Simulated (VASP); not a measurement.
# Ir: relaxation of cell and atoms with LDA

Crystal: Ir.

```xyz
1
Lattice="0.0000 1.9150 1.9150 1.9150 0.0000 1.9150 1.9150 1.9150 0.0000" Properties=species:S:1:pos:R:3 pbc="T T T"
Ir    0.0000    0.0000    0.0000
```

* Program: VASP 6.6.1
* Task: relaxation of cell and atoms
* Functional: LDA
* Potentials or basis: VASP PAW LDA potentials, release 64 (Ir)
* Cutoff: 500 eV
* k mesh: 18 × 18 × 18
* Occupations: gaussian, width 0.1 eV
* Spin: no spin polarisation
* Dipole correction: no
* Further INCAR settings: ALGO = Normal; EDIFF = 1e-07; IBRION = 2; EDIFFG = -0.002; NSW = 100; ISIF = 3

| Property | Result |
| --- | --- |
| Relaxed volume | 13.92 Å³/atom |
| Relaxed cell | a = 2.700 Å, b = 2.700 Å, c = 2.700 Å, α = 60.00°, β = 60.00°, γ = 60.00° |
| Space group after relaxing (to 0.1 Å) | Fm-3m (No. 225) |
| Energy gained by relaxing | 1.3 meV/atom |
| Ionic steps | 4 |
| Pressure after relaxing | 0.0 GPa |
| Band gap on the k mesh | zero (an odd number of electrons rules out a gap without spin polarisation) |

Step by step:
```
step  energy change (eV)  largest force (eV/Å)  pressure (GPa)  volume (Å³)
   1              0.0000                0.0000           -3.44        14.05
   2              0.0214                0.0000           15.62        13.44
   3             -0.0013                0.0000           -0.06        13.93
   4             -0.0013                0.0000            0.01        13.92
```

Final structure:
```cif
data_structure
_symmetry_space_group_name_H-M 'P 1'
_symmetry_Int_Tables_number 1
_cell_length_a 2.7004
_cell_length_b 2.7004
_cell_length_c 2.7004
_cell_angle_alpha 60.000
_cell_angle_beta 60.000
_cell_angle_gamma 60.000
_cell_volume 13.92
loop_
_atom_site_label
_atom_site_type_symbol
_atom_site_fract_x
_atom_site_fract_y
_atom_site_fract_z
_atom_site_occupancy
Ir1 Ir 0.00000 0.00000 0.00000 1
```

Levels at points of the mesh, in eV from the Fermi level:
| k point | band 2 | band 3 | band 4 | band 5 | band 6 | band 7 |
| --- | --- | --- | --- | --- | --- | --- |
| (0.00, 0.00, 0.00) | -4.05 | -4.05 | -4.05 | -1.25 | -1.25 | 14.28 |
| (0.50, 0.00, 0.00) | -4.14 | -4.14 | -0.79 | 0.89 | 0.89 | 7.40 |
| (0.50, 0.50, 0.00) | -7.58 | 0.88 | 1.48 | 1.48 | 1.71 | 10.71 |

It took 33 s on 1 thread of Intel Xeon 8259CL (shared host), peak memory 0.15 GiB.

Caveat: spin-orbit coupling is left out, which moves the levels of the heavy elements.
